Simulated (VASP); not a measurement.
Input of a VASP 6.6.1 run:

Contents of INCAR:

```
SYSTEM = TaC
  ALGO = Normal
  EDIFF = 1E-6
  ENCUT = 700
  GGA = CA
  GGA_COMPAT = .FALSE.
  ISIF = 2
  ISMEAR = -1
  LASPH = .TRUE.
  LCHARG = .FALSE.
  LREAL = .FALSE.
  LWAVE = .FALSE.
  NBANDS = 16
  NELM = 120
  PREC = Accurate
  SIGMA = 0.05
```

KPOINTS

```
k-points
0
G
  10 10 10
  0 0 0
```

Contents of POSCAR:

```
TaC
1.0
    0.0000000000      2.2377222834      2.2377222834
    2.2377222834      0.0000000000      2.2377222834
    2.2377222834      2.2377222834      0.0000000000
Ta C
1 1
Direct
    0.0000000000      0.0000000000      0.0000000000
    0.5000000000      0.5000000000      0.5000000000
```

Potentials or basis: VASP PAW LDA potentials, release 64 (Ta_sv_GW, C).

Launch:

```console
$ cat potpaw_LDA.64/Ta_sv_GW/POTCAR potpaw_LDA.64/C/POTCAR > POTCAR
$ mpirun -np 1 vasp_std > vasp.out
```

Task: Estimate the pressure.

Result: -12.9 GPa.

Task: Predict the band gap on the k mesh.

Result: Zero (an odd number of electrons rules out a gap without spin polarisation).

Caveat: the cell stands under tension; spin-orbit coupling is left out, which moves the levels of the heavy elements; an odd number of electrons without spin polarisation forces a metal; a magnetic or distorted state may lie lower.

Cost: the LDA single point behind this (2 atoms in its input) took 26 s of wall time on one MPI rank of Intel Xeon Platinum 8259CL (Skylake/Cascade Lake). The host was shared with other jobs, which can slow a run.
